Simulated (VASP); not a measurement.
The system is RbBr.

```
Rb Br
1.0
     2.74872    1.58698    4.51250
    -2.74872    1.58698    4.51250
     0.00000   -3.17395    4.51250
Rb Br
1 1
Direct
  0.99979 0.99979 0.99979
  0.24897 0.24897 0.24897
```

Program: VASP 6.6.1. Alike in all runs: task single point; potentials or basis VASP PAW PBE potentials, release 64 (Rb_sv, Br); no spin polarisation; cell as given; k mesh 6 × 6 × 6; cutoff (eV) 520; smearing gaussian 0.02 eV.

Problem. Order these runs on this cell by their band gap on the k mesh, lowest first.
A. level PBE
B. level HSE06; grid for exact exchange (PRECFOCK) Normal; share of exact exchange 0.25; screening parameter 0.2079 1/Å
C. level r2SCAN

Solution. A (4.05 eV), C (4.63 eV), B (5.15 eV).

A k mesh can miss the band edges.

Run times: 3 timed runs behind this (inputs of 2 atoms) needed 44 s to 40 min of wall time each, on 1 to 4 MPI ranks of Intel Xeon Platinum 8175M (Skylake/Cascade Lake) or Intel Xeon Platinum 8559C (Emerald Rapids). The hosts were shared with other jobs.
